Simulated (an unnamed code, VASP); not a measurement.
# SiO2: VASP beside the unnamed code

```
CELL_PARAMETERS angstrom
5.04249 0.00000 -0.02344
0.00000 8.39822 0.00000
-2.50068 0.00000 4.46001
ATOMIC_POSITIONS crystal
Si 0.59276 0.93855 0.32898
Si 0.40724 0.43855 0.67102
Si 0.26376 0.06395 0.67098
Si 0.73624 0.56395 0.32902
O 0.90275 0.04110 0.43486
O 0.09725 0.54110 0.56514
O 0.33422 0.00124 0.99996
O 0.53214 0.46141 0.43493
O 0.34338 0.25125 0.68676
O 0.66578 0.50124 0.00004
O 0.46786 0.96141 0.56507
O 0.65662 0.75125 0.31324
```

Alike in both runs: functional PBE; k mesh 6 × 4 × 6; no spin polarisation.

The unnamed code relaxed the structure, and its values are those at the end. VASP's run is a single point on that final structure, the one shown.

```csv
,VASP,unnamed code
version,VASP 6.6.1,unnamed code
potentials or method,"VASP PAW PBE potentials, release 64 (Si, O)","scalar-relativistic, plane waves, PAW"
plane-wave cutoff (eV),600,420
occupations,"gaussian, width 0.01 eV",fixed
valence electrons in the cell,64,64
```

The unnamed code gave:

| Property | Result |
| --- | --- |
| gap on the k mesh at the Fermi level (eV) | 5.52 |
| least direct gap on the mesh (eV) | 5.54 |
| pressure (GPa) | 0.0 |
| rms of the force components (eV/Å) | 0.000 |

Q: Estimate VASP's values.

A: gap on the k mesh at the Fermi level (eV): 5.52; least direct gap on the mesh (eV): 5.55; pressure (GPa): -0.1; rms of the force components (eV/Å): 0.007.

Cost of the runs:

|  | VASP | unnamed code |
| --- | --- | --- |
| wall time | not given | 43 s |
| run on | 1 core | 8 threads |
| processor | Intel Xeon 8259CL | not recorded |
| launch command | `mpirun -np 1 vasp_std > vasp.out` | `dft run input.yaml --threads 8 --pin off --max-ram 22528MiB --backend cpu --events-out ev --progress --plain --runs-dir out` |

Each time is that of a single run on a host shared with other jobs, which can slow it. The unnamed code's time covers its whole relaxation, of 9 steps. The unnamed code was a development build.
